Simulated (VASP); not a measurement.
The system is ZnSn2N2.

```
CELL_PARAMETERS angstrom
-2.73671 2.73671 3.02684
2.73671 -2.73671 3.02684
2.73671 2.73671 -3.02684
ATOMIC_POSITIONS crystal
Zn 0.00000 0.00000 0.00000
Sn 0.50000 0.00000 0.50000
Sn 0.00000 0.50000 0.50000
N 0.27770 0.27770 0.00000
N 0.72230 0.72230 0.00000
```

The cell was generated, and may not be a known phase.

```yaml
Program: VASP 6.6.1
Task: relaxation of cell and atoms
Functional: PBE
Potentials_or_basis: VASP PAW PBE potentials, release 64 (Zn, Sn_d, N)
Cutoff: 600 eV
k_mesh: 3 × 3 × 3
Occupations: gaussian, width 0.15 eV
Spin: no spin polarisation
```

At the start: pressure 6.5 GPa; volume 18.14 Å³/atom.

Where does the relaxation end?

Over 7 steps the energy falls by 185.8 meV/atom and the volume is 17.33 Å³/atom (-4.5 %); space group I4/mmm (No. 139, to 0.1 Å) before and after.

Step by step:
| step | energy change (eV) | largest force (eV/Å) | pressure (GPa) | volume (Å³) |
| --- | --- | --- | --- | --- |
| 1 | 0.0000 | 4.0557 | 6.48 | 90.68 |
| 2 | 0.0259 | 1.3563 | -9.80 | 99.57 |
| 3 | -0.7701 | 0.2911 | -5.23 | 94.59 |
| 4 | -0.7754 | 0.1568 | -4.80 | 94.35 |
| 5 | -0.7764 | 0.0554 | -4.48 | 94.17 |
| 6 | -0.9178 | 0.0008 | -1.53 | 88.45 |
| 7 | -0.9291 | 0.0270 | -0.27 | 86.64 |

Final structure:
```xyz
5
Lattice="-2.5998 2.5998 3.2047 2.5998 -2.5998 3.2047 2.5998 2.5998 -3.2047" Properties=species:S:1:pos:R:3 pbc="T T T"
Zn    0.0000    0.0000    0.0000
Sn    0.0000    2.5998    0.0000
Sn    2.5998    0.0000    0.0000
N     2.5998    2.5998   -1.3212
N     0.0000    0.0000    4.5259
```

Caveat: the k points lie up to 0.52 Å⁻¹ apart in the final cell, too coarse for converged energies and pressures of a metal.

Time and hardware: the PBE cell relaxation behind this (5 atoms in its input) took 2.1 min (wall time) on one MPI rank of Intel Xeon (Emerald Rapids). Command: `mpirun -np 1 vasp_std > vasp.out`. The host was shared with other jobs.
